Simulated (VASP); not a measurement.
# AlN in VASP: further runs

Runs on AlN. Level: r2SCAN. Tasks: single point.

Program: VASP 6.6.1. These are calculated values, not measurements. Logs are shortened: lines on timing, memory, paths and dates and some standing lists are left out, and cuts for length are marked.

## Step 1: The cell of the first run

The cell holds a slab with vacuum, 2 atoms: a = 2.910 Å, b = 2.910 Å, c = 28.000 Å, α = 90.00°, β = 90.00°, γ = 120.00°.

## Step 2: Single point, r2SCAN

Input file POSCAR:

```
AlN
1.0
    2.9100000000      0.0000000000      0.0000000000
   -1.4550000000      2.5201339250      0.0000000000
    0.0000000000      0.0000000000     28.0000000000
Al N
1 1
Direct
    0.3333333333      0.6666666667      0.5000000000
    0.6666666667      0.3333333333      0.5000000000
```

Input file INCAR.step1:

```
SYSTEM = AlN
  PREC = Accurate
  ENCUT = 580
  ISMEAR = 0
  SIGMA = 0.02
  LREAL = .FALSE.
  LASPH = .TRUE.
  NELM = 120
  LDIPOL = .TRUE.
  IDIPOL = 3
  DIPOL = 0.5 0.5 0.500
  NBANDS = 11
  GGA = PE
  ALGO = Normal
  EDIFF = 1E-5
  LWAVE = .TRUE.
  LCHARG = .FALSE.
  GGA_COMPAT = .FALSE.
  NELMDL = -8
```

Input file INCAR.step2:

```
SYSTEM = AlN
  PREC = Accurate
  ENCUT = 580
  EDIFF = 1E-6
  ISMEAR = 0
  SIGMA = 0.02
  LREAL = .FALSE.
  LASPH = .TRUE.
  NELM = 120
  ALGO = Normal
  ISIF = 2
  LWAVE = .FALSE.
  LCHARG = .FALSE.
  LDIPOL = .TRUE.
  IDIPOL = 3
  DIPOL = 0.5 0.5 0.500
  METAGGA = R2SCAN
  LMIXTAU = .TRUE.
  NBANDS = 11
  ISTART = 1
  GGA_COMPAT = .FALSE.
```

Input file KPOINTS:

```
regular mesh
0
G
  9 9 1
  0 0 0
```

Potentials or basis: VASP PAW PBE potentials, release 64 (Al, N).

Command:

```sh
$ cat potpaw_PBE.64/Al/POTCAR potpaw_PBE.64/N/POTCAR > POTCAR
$ cp INCAR.step1 INCAR
$ mpirun -np 1 vasp_std > vasp.out
$ cp INCAR.step2 INCAR
$ mpirun -np 1 vasp_std > vasp.out
```

OUTCAR:

```text
SYSTEM = AlN
   PREC = Accurate
   ENCUT = 580
   EDIFF = 1E-6
   ISMEAR = 0
   LREAL = .FALSE.
   LASPH = .TRUE.
   NELM = 120
   ISIF = 2
   METAGGA = R2SCAN
   ISTART = 1

 ion  position               nearest neighbor table
   1  0.333  0.667  0.500-   2 1.68   2 1.68   2 1.68
   2  0.667  0.333  0.500-   1 1.68   1 1.68   1 1.68

  LATTYP: Found a hexagonal cell.
 ALAT       =     2.9100000000
 C/A-ratio  =     9.6219931271

  Lattice vectors:

 A1 = (   2.9100000000,   0.0000000000,   0.0000000000)
 A2 = (  -1.4550000000,   2.5201339250,   0.0000000000)
 A3 = (   0.0000000000,   0.0000000000,  28.0000000000)

Analysis of symmetry for initial positions (statically):
=====================================================================
 Subroutine PRICEL returns:
 Original cell was already a primitive cell.

 Routine SETGRP: Setting up the symmetry group for a
 hexagonal supercell.

 Subroutine GETGRP returns: Found 12 space group operations
 (whereof 12 operations were pure point group operations)
 out of a pool of 24 trial point group operations.

The static configuration has the point symmetry D_3h.

Analysis of symmetry for dynamics (positions and initial velocities):
=====================================================================
 Subroutine PRICEL returns:
 Original cell was already a primitive cell.

 Routine SETGRP: Setting up the symmetry group for a
 hexagonal supercell.

 Subroutine GETGRP returns: Found 12 space group operations
 (whereof 12 operations were pure point group operations)
 out of a pool of 24 trial point group operations.

The dynamic configuration has the point symmetry D_3h.

 Subroutine INISYM returns: Found 12 space group operations
 (whereof 12 operations are pure point group operations),
 and found     1 'primitive' translations

----------------------------------------------------------------------------------------

                                     Primitive cell

  volume of cell :     205.3405

  direct lattice vectors                    reciprocal lattice vectors
     2.910000000  0.000000000  0.000000000     0.343642612  0.198402154  0.000000000
    -1.455000000  2.520133925  0.000000000     0.000000000  0.396804309  0.000000000
     0.000000000  0.000000000 28.000000000     0.000000000  0.000000000  0.035714286

  length of vectors
     2.910000000  2.910000000 28.000000000     0.396804309  0.396804309  0.035714286

[... 80 lines left out ...]
   EMIN   =  10.00;   EMAX   =-10.00  energy-range for DOS
   EFERMI =   0.00;   METHOD = LEGACY
   ISMEAR =     0;   SIGMA  =   0.02  broadening in eV -4-tet -1-fermi 0-gaus
   EFERMI_NEDOS =   21; number of points for ismear=-14 and -15
   IALGO  =     38    algorithm
   IMIX   =      4    mixing-type and parameters
     AMIX     =   0.40;   BMIX     =  1.00
     AMIX_MAG =   1.60;   BMIX_MAG =  1.00
  volume/ion in A,a.u.               =     102.67       692.85
  Fermi-wavevector in a.u.,A,eV,Ry     =   0.554983  1.048766  4.190683  0.308007
  Thomas-Fermi vector in A             =   1.588524
   LORBIT       =      0    0 simple, 1 ext, 2 COOP (PROOUT), +10 PAW based schemes
   METAGGA = R2SCAN    functional components
   LHFCALC =     F    Hartree Fock is set to
   AEXX    =    0.0000 exact exchange contribution
   IVDW    =     0    specifies the selected vdW correction
   LEPSILON=     F    determine dielectric tensor
   LRPA    =     F    only Hartree local field effects (RPA)
 non-spin polarized calculation
 Gauss-broadening in eV      SIGMA  =   0.02
  energy-cutoff  :      580.00
  volume of cell :      205.34
 maximum number of plane-waves:      6535
 NGX is ok and might be reduce to    24
   NGX = 11   NGY = 11   NGZ =109

 number of electron       8.0000000 magnetization

 dipolmoment           0.000000      0.000000      0.000000 electrons x Angstroem

 Free energy of the ion-electron system (eV)
  ---------------------------------------------------
  ext. energy  EPLUGINS =         0.00000000
  ---------------------------------------------------
  free energy    TOTEN  =       -17.47853851 eV

  energy without entropy =      -17.47853851  energy(sigma->0) =      -17.47853851

 E-fermi :  -4.4019     XC(G=0):  -1.5110

 val. band max:       -4.5093310530   @ k =   0.3333   0.3333   0.0000
 cond. band min:      -0.6280281873   @ k =   0.0000   0.0000   0.0000
 fundamental gap:      3.8813028657
 Fermi energy:        -4.4019418386

 k-point     1 :       0.0000    0.0000    0.0000
  band No.  band energies     occupation
      1     -19.5266      2.00000
      2      -7.2436      2.00000
      3      -4.9348      2.00000
      4      -4.9348      2.00000
      5      -0.6280      0.00000
      6       0.9783      0.00000
      7       1.1516      0.00000
      8       1.5658      0.00000
      9       1.6718      0.00000
     10       2.5666      0.00000
     11       2.6403      0.00000
[... 141 lines left out ...]
 k-point    12 :       0.3333    0.3333    0.0000
  band No.  band energies     occupation
      1     -17.4368      2.00000
      2      -8.4172      2.00000
      3      -8.1027      2.00000
      4      -4.5093      2.00000
      5       3.2785      0.00000
      6       5.0070      0.00000
      7       5.7377      0.00000
      8       6.6842      0.00000
      9       7.9273      0.00000
     10       8.7643      0.00000
     11       8.9970      0.00000

------------------------ aborting loop because EDIFF is reached ----------------------------------------

 vacuum level on the upper side and lower side of the slab       (xc-potential included)        -0.007        -0.007

  FORCE on cell =-STRESS in cart. coord.  units (eV):
  Direction    XX          YY          ZZ          XY          YZ          ZX
  --------------------------------------------------------------------------------------
  -------------------------------------------------------------------------------------
  Total        9.0633528      9.0633528     -0.0054345      0.0000000     -0.0000000     -0.0000000
  in kB       70.7171629     70.7171629     -0.0424029      0.0000000     -0.0000000     -0.0000000
  external PRESSURE =      47.1306410 kB  Pullay stress =       0.0000000 kB

 VOLUME and BASIS-vectors are now :
 -----------------------------------------------------------------------------
  energy-cutoff  :      580.00
  volume of cell :      205.34
      direct lattice vectors                 reciprocal lattice vectors
     2.910000000  0.000000000  0.000000000     0.343642612  0.198402154  0.000000000
    -1.455000000  2.520133925  0.000000000     0.000000000  0.396804309  0.000000000
     0.000000000  0.000000000 28.000000000     0.000000000  0.000000000  0.035714286

 POSITION                                       TOTAL-FORCE (eV/Angst)
 -----------------------------------------------------------------------------------
     -0.00000      1.68009     14.00000        -0.000000      0.000000      0.000000
      1.45500      0.84004     14.00000         0.000000      0.000000      0.000000
 -----------------------------------------------------------------------------------
    total drift:                                0.000000     -0.000000      0.000000

  FREE ENERGIE OF THE ION-ELECTRON SYSTEM (eV)
  ---------------------------------------------------
  free  energy   TOTEN  =       -17.4785385122 eV

  energy  without entropy=      -17.4785385122  energy(sigma->0) =      -17.47853851

 vacuum level on the upper side and lower side of the slab         1.074         1.074
```

OUTCAR.step1:

```text
SYSTEM = AlN
   PREC = Accurate
   ENCUT = 580
   ISMEAR = 0
   LREAL = .FALSE.
   LASPH = .TRUE.
   NELM = 120
   GGA = PE
[... 379 lines left out ...]
     -0.00000      1.68009     14.00000        -0.000000      0.000000      0.000000
      1.45500      0.84004     14.00000         0.000000      0.000000      0.000000
 -----------------------------------------------------------------------------------
    total drift:                                0.000000     -0.000000      0.000000

  FREE ENERGIE OF THE ION-ELECTRON SYSTEM (eV)
  ---------------------------------------------------
  free  energy   TOTEN  =       -13.2188167145 eV

  energy  without entropy=      -13.2188167145  energy(sigma->0) =      -13.21881671

 vacuum level on the upper side and lower side of the slab         1.092         1.092
```

Run time: 2.9 min. Hardware: 1 thread of Intel Xeon (Emerald Rapids), shared host; peak memory 0.4 GiB.

What came out:

```yaml
Free_energy: -17.4785 eV
Band_gap_on_the_k_mesh: 3.88 eV (least direct gap 4.31 eV)
```

Caveat: the PAW data sets were made with another functional, which shifts forces and pressure a little.

## Step 3: Single point, r2SCAN

This run uses another cell than the first one.

Input file POSCAR:

```
AlN
1.0
    2.9600000000      0.0000000000      0.0000000000
   -1.4800000000      2.5634351952      0.0000000000
    0.0000000000      0.0000000000     28.0000000000
Al N
1 1
Direct
    0.3333333333      0.6666666667      0.5000000000
    0.6666666667      0.3333333333      0.5000000000
```

Input file INCAR.step1:

```
PREC = Accurate
ENCUT = 580
ISMEAR = 0
SIGMA = 0.02
LREAL = False
LASPH = True
NELM = 120
LDIPOL = True
IDIPOL = 3
DIPOL = 0.5 0.5 0.500
NBANDS = 11
GGA = PE
ALGO = Normal
EDIFF = 1E-5
LWAVE = True
LCHARG = False
GGA_COMPAT = False
NELMDL = -8
```

Input file INCAR.step2:

```
PREC = Accurate
ENCUT = 580
EDIFF = 1E-6
ISMEAR = 0
SIGMA = 0.02
LREAL = False
LASPH = True
NELM = 120
ALGO = Normal
ISIF = 2
LWAVE = False
LCHARG = False
LDIPOL = True
IDIPOL = 3
DIPOL = 0.5 0.5 0.500
METAGGA = R2SCAN
LMIXTAU = True
NBANDS = 11
ISTART = 1
GGA_COMPAT = False
```

Input file KPOINTS:

```
Automatic mesh
0
Gamma
  9 9 1
```

Potentials or basis: VASP PAW PBE potentials, release 64 (Al, N).

Command:

```sh
$ cat potpaw_PBE.64/Al/POTCAR potpaw_PBE.64/N/POTCAR > POTCAR
$ cp INCAR.step1 INCAR
$ mpirun -np 1 vasp_std > vasp.out
$ cp INCAR.step2 INCAR
$ mpirun -np 1 vasp_std > vasp.out
```

OUTCAR:

```text
PREC = Accurate
   ENCUT = 580
   EDIFF = 1E-6
   ISMEAR = 0
   LREAL = False
   LASPH = True
   NELM = 120
   ISIF = 2
   METAGGA = R2SCAN
   ISTART = 1

 ion  position               nearest neighbor table
   1  0.333  0.667  0.500-   2 1.71   2 1.71   2 1.71
   2  0.667  0.333  0.500-   1 1.71   1 1.71   1 1.71

  LATTYP: Found a hexagonal cell.
 ALAT       =     2.9600000000
 C/A-ratio  =     9.4594594595

  Lattice vectors:

[... 345 lines left out ...]
 vacuum level on the upper side and lower side of the slab       (xc-potential included)        -0.012        -0.012

  FORCE on cell =-STRESS in cart. coord.  units (eV):
  Direction    XX          YY          ZZ          XY          YZ          ZX
  --------------------------------------------------------------------------------------
  -------------------------------------------------------------------------------------
  Total        6.3895453      6.3895453     -0.0056769      0.0000000      0.0000000     -0.0000000
  in kB       48.1846211     48.1846211     -0.0428102      0.0000000      0.0000000     -0.0000000
  external PRESSURE =      32.1088107 kB  Pullay stress =       0.0000000 kB

 VOLUME and BASIS-vectors are now :
 -----------------------------------------------------------------------------
  energy-cutoff  :      580.00
  volume of cell :      212.46
      direct lattice vectors                 reciprocal lattice vectors
     2.960000000  0.000000000  0.000000000     0.337837838  0.195050767  0.000000000
    -1.480000000  2.563435195  0.000000000     0.000000000  0.390101533  0.000000000
     0.000000000  0.000000000 28.000000000     0.000000000  0.000000000  0.035714286

 POSITION                                       TOTAL-FORCE (eV/Angst)
 -----------------------------------------------------------------------------------
     -0.00000      1.70896     14.00000         0.000000     -0.000000      0.000000
      1.48000      0.85448     14.00000        -0.000000      0.000000      0.000000
 -----------------------------------------------------------------------------------
    total drift:                               -0.000001      0.000001      0.000000

  FREE ENERGIE OF THE ION-ELECTRON SYSTEM (eV)
  ---------------------------------------------------
  free  energy   TOTEN  =       -17.7411591282 eV

  energy  without entropy=      -17.7411591282  energy(sigma->0) =      -17.74115913

 vacuum level on the upper side and lower side of the slab         1.058         1.058
```

OUTCAR.step1:

```text
PREC = Accurate
   ENCUT = 580
   ISMEAR = 0
   LREAL = False
   LASPH = True
   NELM = 120
   GGA = PE
   EDIFF = 1E-5
   NELMDL = -8

 ion  position               nearest neighbor table
[... 375 lines left out ...]
     -0.00000      1.70896     14.00000        -0.000000     -0.000000      0.000000
      1.48000      0.85448     14.00000         0.000000      0.000000      0.000000
 -----------------------------------------------------------------------------------
    total drift:                               -0.000000      0.000000      0.000000

  FREE ENERGIE OF THE ION-ELECTRON SYSTEM (eV)
  ---------------------------------------------------
  free  energy   TOTEN  =       -13.5028009566 eV

  energy  without entropy=      -13.5028009566  energy(sigma->0) =      -13.50280096

 vacuum level on the upper side and lower side of the slab         1.069         1.069
```

It took 3.3 min on 1 thread of Intel Xeon (Emerald Rapids), shared host; peak memory 0.4 GiB.

What came out:

```yaml
Free_energy: -17.7412 eV
Band_gap_on_the_k_mesh: 3.80 eV (least direct gap 4.30 eV)
```

Caveat: the PAW data sets were made with another functional, which shifts forces and pressure a little.

## Step 4: Single point, r2SCAN

This run uses another cell than the first one.

Input file POSCAR:

```
AlN
1.0
    3.1100000000      0.0000000000      0.0000000000
   -1.5550000000      2.6933390058      0.0000000000
    0.0000000000      0.0000000000     28.0000000000
Al N
1 1
Direct
    0.3333333333      0.6666666667      0.5000000000
    0.6666666667      0.3333333333      0.5000000000
```

Input file INCAR.step1:

```
PREC = Accurate ; ENCUT = 580
ISMEAR = 0 ; SIGMA = 0.02
LREAL = False ; LASPH = True
NELM = 120 ; LDIPOL = True
IDIPOL = 3 ; DIPOL = 0.5 0.5 0.500
NBANDS = 11 ; GGA = PE
ALGO = Normal ; EDIFF = 1E-5
LWAVE = True ; LCHARG = False
GGA_COMPAT = False ; NELMDL = -8
```

Input file INCAR.step2:

```
PREC = Accurate ; ENCUT = 580
EDIFF = 1E-6 ; ISMEAR = 0
SIGMA = 0.02 ; LREAL = False
LASPH = True ; NELM = 120
ALGO = Normal ; ISIF = 2
LWAVE = False ; LCHARG = True
LDIPOL = True ; IDIPOL = 3
DIPOL = 0.5 0.5 0.500 ; METAGGA = R2SCAN
LMIXTAU = True ; LELF = True
LVHAR = True ; LVACPOTAV = True
NBANDS = 11 ; ISTART = 1
GGA_COMPAT = False
```

Input file KPOINTS:

```
regular mesh
0
Gamma
  9 9 1
```

Command:

```sh
$ cat potpaw_PBE.64/Al/POTCAR potpaw_PBE.64/N/POTCAR > POTCAR
$ cp INCAR.step1 INCAR
$ mpirun -np 1 vasp_std > vasp.out
$ cp INCAR.step2 INCAR
$ mpirun -np 1 vasp_std > vasp.out
```

Run time: 5.7 min. Hardware: 1 thread of Intel Xeon (Emerald Rapids), shared host; peak memory 0.41 GiB.

Results (log left out):

- Free energy: -18.0333 eV
- Band gap on the k mesh: 3.46 eV (least direct gap 4.16 eV)

Levels at points of the mesh, in eV from the valence-band top:
```tsv
k point	band 2	band 3	band 4	band 5	band 6	band 7
(0.00, 0.00, 0.00)	-2.32	-0.70	-0.70	3.46	5.39	5.60
```

Caveat: the PAW data sets were made with another functional, which shifts forces and pressure a little.

## Step 5: Single point, r2SCAN

This run uses another cell than the first one.

Input file POSCAR:

```
AlN
1.0
    3.2600000000      0.0000000000      0.0000000000
   -1.6300000000      2.8232428163      0.0000000000
    0.0000000000      0.0000000000     28.0000000000
Al N
1 1
Direct
    0.3333333333      0.6666666667      0.5000000000
    0.6666666667      0.3333333333      0.5000000000
```

Input file INCAR.step1:

```
SYSTEM = AlN
PREC = Accurate
ENCUT = 580
ISMEAR = 0
SIGMA = 0.02
LREAL = .False.
LASPH = .True.
NELM = 120
LDIPOL = .True.
IDIPOL = 3
DIPOL = 0.5 0.5 0.500
NBANDS = 11
GGA = PE
ALGO = Normal
EDIFF = 1E-5
LWAVE = .True.
LCHARG = .False.
GGA_COMPAT = .False.
NELMDL = -8
```

Input file INCAR.step2:

```
SYSTEM = AlN
PREC = Accurate
ENCUT = 580
EDIFF = 1E-6
ISMEAR = 0
SIGMA = 0.02
LREAL = .False.
LASPH = .True.
NELM = 120
ALGO = Normal
ISIF = 2
LWAVE = .False.
LCHARG = .False.
LDIPOL = .True.
IDIPOL = 3
DIPOL = 0.5 0.5 0.500
METAGGA = R2SCAN
LMIXTAU = .True.
NBANDS = 11
ISTART = 1
GGA_COMPAT = .False.
```

Input file KPOINTS:

```
regular mesh
0
Gamma
  9 9 1
  0 0 0
```

Command:

```sh
$ cat potpaw_PBE.64/Al/POTCAR potpaw_PBE.64/N/POTCAR > POTCAR
$ cp INCAR.step1 INCAR
$ mpirun -np 1 vasp_std > vasp.out
$ cp INCAR.step2 INCAR
$ mpirun -np 1 vasp_std > vasp.out
```

Wall time 8.6 min (1 thread of Intel Xeon 8481C, shared host); peak memory 0.46 GiB.

The run converged. Its results:

| Property | Result |
| --- | --- |
| Free energy | -17.7780 eV |
| Band gap on the k mesh | 2.96 eV (least direct gap 3.80 eV) |

Levels at points of the mesh, in eV from the valence-band top:
```csv
k point,band 2,band 3,band 4,band 5,band 6,band 7
"(0.00, 0.00, 0.00)",-2.06,-0.85,-0.85,2.96,5.31,5.55
```

Caveat: the PAW data sets were made with another functional, which shifts forces and pressure a little.

## Step 6: Overview

| cell | gap on the mesh (eV) |
| --- | --- |
| a = 2.910, b = 2.910, c = 28.000 Å, angles 90.0, 90.0, 120.0°, 2 atoms | 3.88 |
| a = 2.960, b = 2.960, c = 28.000 Å, angles 90.0, 90.0, 120.0°, 2 atoms | 3.80 |
| a = 3.110, b = 3.110, c = 28.000 Å, angles 90.0, 90.0, 120.0°, 2 atoms | 3.46 |
| a = 3.260, b = 3.260, c = 28.000 Å, angles 90.0, 90.0, 120.0°, 2 atoms | 2.96 |

Alike in all rows: task single point; level r2SCAN; potentials or basis VASP PAW PBE potentials, release 64 (Al, N); no spin polarisation; k mesh 9 × 9 × 1; cutoff (eV) 580; smearing gaussian 0.02 eV.

Caveats: the PAW data sets were made with another functional, which shifts forces and pressure a little.

Total energies depend on the potentials used, so only differences within one code and one set of settings carry meaning.
